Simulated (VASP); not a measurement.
# CaO in VASP: a series of runs

The runs below take CaO through single point, with r2SCAN, HSE06.

Everything below comes from runs of VASP 6.6.1. Logs are shortened: lines on timing, memory, paths and dates and some standing lists are left out, and cuts for length are marked.

### Step 1. The cell of the first run

It takes space group Cmmm (No. 65, orthorhombic). The conventional cell has a = 4.072 Å, b = 4.140 Å, c = 2.903 Å, α = 90.00°, β = 90.00°, γ = 90.00°. Within 3.3 Å of Ca (site symmetry mmm) lie 8 O at 2.50 to 2.53 Å and 6 Ca at 2.90 Å. Within 3.3 Å of O (site symmetry mmm) lie 8 Ca at 2.50 to 2.53 Å and 6 O at 2.90 Å.

### Step 2. Single point, r2SCAN (shear xy strain +1.7%)

Contents of POSCAR:

```
CaO
1.0
    2.9032089683      0.0239514740      0.0000000000
    0.0239514740      2.9032089683      0.0000000000
    0.0000000000      0.0000000000      2.9032089683
Ca O
1 1
Direct
    0.0000000000      0.0000000000      0.0000000000
    0.5000000000      0.5000000000      0.5000000000
```

Contents of INCAR.step1:

```
SYSTEM = CaO
ALGO     = Normal         ! electronic algorithm
EDIFF    = 1E-4           ! SCF threshold, eV
ENCUT    = 520            ! plane-wave cutoff, eV
GGA      = PE             ! functional
ISMEAR   = 0              ! smearing method
LASPH    = .True.         ! aspherical terms in the spheres
LCHARG   = .False.        ! write CHGCAR
LREAL    = .False.        ! projectors in reciprocal space
LWAVE    = .True.         ! write WAVECAR
NBANDS   = 15             ! bands
NELM     = 100            ! most SCF steps
PREC     = Accurate       ! precision mode
SIGMA    = 0.01           ! smearing width, eV
```

Contents of INCAR.step2:

```
SYSTEM = CaO
ALGO     = Normal         ! electronic algorithm
EDIFF    = 1E-7           ! SCF threshold, eV
ENCUT    = 520            ! plane-wave cutoff, eV
ISIF     = 2              ! what is computed and relaxed
ISMEAR   = 0              ! smearing method
ISTART   = 1            
LASPH    = .True.         ! aspherical terms in the spheres
LCHARG   = .True.         ! write CHGCAR
LELF     = .True.         ! ELF
LMIXTAU  = .True.       
LREAL    = .False.        ! projectors in reciprocal space
LVHAR    = .True.       
LWAVE    = .False.        ! write WAVECAR
METAGGA  = R2SCAN         ! meta-GGA
NBANDS   = 15             ! bands
NELM     = 100            ! most SCF steps
PREC     = Accurate       ! precision mode
SIGMA    = 0.01           ! smearing width, eV
```

Contents of KPOINTS:

```
k-points
0
Gamma
  8 8 8
  0 0 0
```

Potentials or basis: VASP PAW PBE potentials, release 64 (Ca_sv, O).

The run is started by

```bash
> cat potpaw_PBE.64/Ca_sv/POTCAR potpaw_PBE.64/O/POTCAR > POTCAR
> cp INCAR.step1 INCAR
> mpirun -np 1 vasp_std > vasp.out
> cp INCAR.step2 INCAR
> mpirun -np 1 vasp_std > vasp.out
```

OUTCAR:

```text
SYSTEM = CaO
   EDIFF = 1E-7
   ENCUT = 520
   ISIF = 2
   ISMEAR = 0
   ISTART = 1
   LASPH = .True.
   LREAL = .False.
   METAGGA = R2SCAN
   NELM = 100
   PREC = Accurate

 ion  position               nearest neighbor table
   1  0.000  0.000  0.000-   2 2.50   2 2.50   2 2.50   2 2.50   2 2.53   2 2.53   2 2.53   2 2.53

   2  0.500  0.500  0.500-   1 2.50   1 2.50   1 2.50   1 2.50   1 2.53   1 2.53   1 2.53   1 2.53

  LATTYP: Found a base centered orthorhombic cell.
 ALAT       =     4.0718849980
 B/A-ratio  =     1.0166372574
 C/A-ratio  =     0.7129889399

  Lattice vectors:

 A1 = (  -0.0239514740,  -2.9032089683,   0.0000000000)
 A2 = (   2.9032089683,   0.0239514740,   0.0000000000)
 A3 = (   0.0000000000,   0.0000000000,   2.9032089683)

Analysis of symmetry for initial positions (statically):
=====================================================================
 Subroutine PRICEL returns:
 Original cell was already a primitive cell.

 Routine SETGRP: Setting up the symmetry group for a
 base centered orthorhombic supercell.

 Subroutine GETGRP returns: Found  8 space group operations
 (whereof  8 operations were pure point group operations)
 out of a pool of  8 trial point group operations.

The static configuration has the point symmetry D_2h.

Analysis of symmetry for dynamics (positions and initial velocities):
=====================================================================
 Subroutine PRICEL returns:
 Original cell was already a primitive cell.

 Routine SETGRP: Setting up the symmetry group for a
 base centered orthorhombic supercell.

 Subroutine GETGRP returns: Found  8 space group operations
 (whereof  8 operations were pure point group operations)
 out of a pool of  8 trial point group operations.

The dynamic configuration has the point symmetry D_2h.

 Subroutine INISYM returns: Found  8 space group operations
 (whereof  8 operations are pure point group operations),
 and found     1 'primitive' translations

----------------------------------------------------------------------------------------

                                     Primitive cell

  volume of cell :      24.4684

  direct lattice vectors                    reciprocal lattice vectors
     2.903208968  0.023951474  0.000000000     0.344469888 -0.002841877  0.000000000
     0.023951474  2.903208968  0.000000000    -0.002841877  0.344469888  0.000000000
     0.000000000  0.000000000  2.903208968     0.000000000  0.000000000  0.344446442

  length of vectors
     2.903307766  2.903307766  2.903208968     0.344481610  0.344481610  0.344446442

[... 92 lines left out ...]
   NUPDOWN=      -1.0000    fix difference up-down
   EMIN   =  10.00;   EMAX   =-10.00  energy-range for DOS
   EFERMI =   0.00;   METHOD = LEGACY
   ISMEAR =     0;   SIGMA  =   0.01  broadening in eV -4-tet -1-fermi 0-gaus
   EFERMI_NEDOS =   21; number of points for ismear=-14 and -15
   IALGO  =     38    algorithm
   IMIX   =      4    mixing-type and parameters
     AMIX     =   0.40;   BMIX     =  1.00
     AMIX_MAG =   1.60;   BMIX_MAG =  1.00
  volume/ion in A,a.u.               =      12.23        82.56
  Fermi-wavevector in a.u.,A,eV,Ry     =   1.420953  2.685212 27.471625  2.019107
  Thomas-Fermi vector in A             =   2.541814
   LORBIT       =      0    0 simple, 1 ext, 2 COOP (PROOUT), +10 PAW based schemes
   METAGGA = R2SCAN    functional components
   LHFCALC =     F    Hartree Fock is set to
   AEXX    =    0.0000 exact exchange contribution
   IVDW    =     0    specifies the selected vdW correction
   LEPSILON=     F    determine dielectric tensor
   LRPA    =     F    only Hartree local field effects (RPA)
 non-spin polarized calculation
 Gauss-broadening in eV      SIGMA  =   0.01
  energy-cutoff  :      520.00
  volume of cell :       24.47
 maximum number of plane-waves:       679
 NGX is ok and might be reduce to    24

 number of electron      15.9999997 magnetization

 Free energy of the ion-electron system (eV)
  ---------------------------------------------------
  ext. energy  EPLUGINS =         0.00000000
  ---------------------------------------------------
  free energy    TOTEN  =       -18.50604030 eV

  energy without entropy =      -18.50604030  energy(sigma->0) =      -18.50604030

 E-fermi :   3.9782     XC(G=0): -11.8996

 val. band max:        3.9052580756   @ k =   0.5000   0.0000   0.5000
 cond. band min:       7.1841481839   @ k =   0.0000   0.0000   0.0000
 fundamental gap:      3.2788901083
 Fermi energy:         3.9782406313

 k-point     1 :       0.0000    0.0000    0.0000
  band No.  band energies     occupation
      1     -36.9100      2.00000
      2     -16.4837      2.00000
      3     -16.4835      2.00000
      4     -16.4833      2.00000
      5     -13.5053      2.00000
      6       3.5953      2.00000
      7       3.6020      2.00000
      8       3.6093      2.00000
      9       7.1841      0.00000
     10       7.1863      0.00000
     11      10.0119      0.00000
     12      12.9542      0.00000
     13      12.9699      0.00000
     14      12.9841      0.00000
[... 401 lines left out ...]
      2     -17.3082      2.00000
      3     -16.6193      2.00000
      4     -16.4043      2.00000
      5     -12.7493      2.00000
      6       1.6316      2.00000
      7       2.9703      2.00000
      8       3.3812      2.00000
      9       8.0333      0.00000
     10       9.6315      0.00000
     11      11.5170      0.00000
     12      12.4356      0.00000
     13      13.1515      0.00000
     14      13.5156      0.00000
     15      21.8564      0.00000

 [... further k-points ...]

------------------------ aborting loop because EDIFF is reached ----------------------------------------

  FORCE on cell =-STRESS in cart. coord.  units (eV):
  Direction    XX          YY          ZZ          XY          YZ          ZX
  --------------------------------------------------------------------------------------
  -------------------------------------------------------------------------------------
  Total        0.1645593      0.1645593      0.1644622      0.0053605      0.0000000      0.0000000
  in kB       10.7752609     10.7752609     10.7688973      0.3510039      0.0000000      0.0000000
  external PRESSURE =      10.7731397 kB  Pullay stress =       0.0000000 kB

 VOLUME and BASIS-vectors are now :
 -----------------------------------------------------------------------------
  energy-cutoff  :      520.00
  volume of cell :       24.47
      direct lattice vectors                 reciprocal lattice vectors
     2.903208968  0.023951474  0.000000000     0.344469888 -0.002841877  0.000000000
     0.023951474  2.903208968  0.000000000    -0.002841877  0.344469888  0.000000000
     0.000000000  0.000000000  2.903208968     0.000000000  0.000000000  0.344446442

 POSITION                                       TOTAL-FORCE (eV/Angst)
 -----------------------------------------------------------------------------------
      0.00000      0.00000      0.00000        -0.000000      0.000000      0.000000
      1.46358      1.46358      1.45160         0.000000      0.000000      0.000000
 -----------------------------------------------------------------------------------
    total drift:                                0.000000      0.000000     -0.000000

  FREE ENERGIE OF THE ION-ELECTRON SYSTEM (eV)
  ---------------------------------------------------
  free  energy   TOTEN  =       -18.5060403022 eV

  energy  without entropy=      -18.5060403022  energy(sigma->0) =      -18.50604030
```

OUTCAR.step1:

```text
SYSTEM = CaO
   EDIFF = 1E-4
   ENCUT = 520
   GGA = PE
   ISMEAR = 0
   LASPH = .True.
   LREAL = .False.
[... 656 lines left out ...]
      0.00000      0.00000      0.00000        -0.000000      0.000000      0.000000
      1.46358      1.46358      1.45160         0.000000      0.000000      0.000000
 -----------------------------------------------------------------------------------
    total drift:                                0.000000      0.000000     -0.000000

  FREE ENERGIE OF THE ION-ELECTRON SYSTEM (eV)
  ---------------------------------------------------
  free  energy   TOTEN  =       -11.8134040257 eV

  energy  without entropy=      -11.8134040257  energy(sigma->0) =      -11.81340403
```

Wall time 70 s (1 thread of Intel Xeon Platinum 8488C (Sapphire Rapids), shared host); peak memory 0.17 GiB.

What came out:

```yaml
Free_energy: -18.5060 eV
Pressure: 1.1 GPa
Band_gap_on_the_k_mesh: 3.28 eV (least direct gap 3.57 eV)
```

Caveat: the cell differs from its parent crystal (shear xy strain +1.7%); the structure was generated, so it needn't be the stable form of CaO; the PAW data sets were made with another functional, which shifts forces and pressure a little. A k mesh can miss the band edges.

### Step 3. Single point, HSE06 (strain +0.4%)

Contents of POSCAR:

```
CaO
1.0
    2.9136605206      0.0000000000      0.0000000000
    0.0000000000      2.9136605206      0.0000000000
    0.0000000000      0.0000000000      2.9136605206
Ca O
1 1
Direct
    0.0000000000      0.0000000000      0.0000000000
    0.5000000000      0.5000000000      0.5000000000
```

Contents of INCAR.step1:

```
PREC = Accurate
ENCUT = 520
EDIFF = 1E-5
ISMEAR = 0
SIGMA = 0.01
LREAL = False
LASPH = True
NELM = 100
ALGO = Normal
ISIF = 2
LWAVE = True
NBANDS = 15
GGA = PE
```

Contents of INCAR.step2:

```
PREC = Accurate
ENCUT = 520
EDIFF = 1E-6
ISMEAR = 0
SIGMA = 0.01
LREAL = False
LASPH = True
NELM = 100
ALGO = Normal
ISIF = 2
LWAVE = False
LCHARG = True
GGA = PE
LHFCALC = True
HFSCREEN = 0.2079
PRECFOCK = Normal
LELF = True
LVHAR = True
NBANDS = 15
ISTART = 1
```

Contents of KPOINTS:

```
regular mesh
0
Gamma
  6 6 6
```

Potentials or basis: VASP PAW PBE potentials, release 64 (Ca_sv, O).

The run is started by

```bash
> cat potpaw_PBE.64/Ca_sv/POTCAR potpaw_PBE.64/O/POTCAR > POTCAR
> cp INCAR.step1 INCAR
> mpirun -np 1 vasp_std > vasp.out
> cp INCAR.step2 INCAR
> mpirun -np 1 vasp_std > vasp.out
```

Run time: 18 min. Hardware: 1 thread of Intel Xeon Platinum 8488C (Sapphire Rapids), shared host; peak memory 0.25 GiB.

It converged, with:

- Free energy: -13.8801 eV
- Pressure: 0.0 GPa
- Band gap on the k mesh: 4.47 eV (least direct gap 4.82 eV)

Levels at points of the mesh, in eV from the valence-band top:
| k point | band 4 | band 5 | band 6 | band 7 | band 8 | band 9 | band 10 | band 11 | band 12 | band 13 |
| --- | --- | --- | --- | --- | --- | --- | --- | --- | --- | --- |
| (0.00, 0.00, 0.00) | -20.99 | -18.01 | -0.35 | -0.35 | -0.35 | 4.47 | 4.47 | 6.62 | 10.62 | 10.62 |
| (0.50, 0.00, 0.00) | -20.86 | -16.67 | -4.09 | -0.82 | -0.82 | 5.61 | 9.17 | 10.28 | 10.28 | 10.97 |
| (0.50, 0.50, 0.00) | -20.76 | -17.27 | -2.34 | -2.34 | 0.00 | 5.60 | 6.51 | 8.55 | 8.55 | 12.21 |
| (0.50, 0.50, 0.50) | -21.73 | -16.71 | -3.63 | -3.63 | -3.63 | 10.02 | 10.02 | 10.02 | 12.36 | 12.36 |

Caveat: the cell differs from its parent crystal (strain +0.4%); the structure was generated, so it needn't be the stable form of CaO; the PAW data sets were made with another functional, which shifts forces and pressure a little.
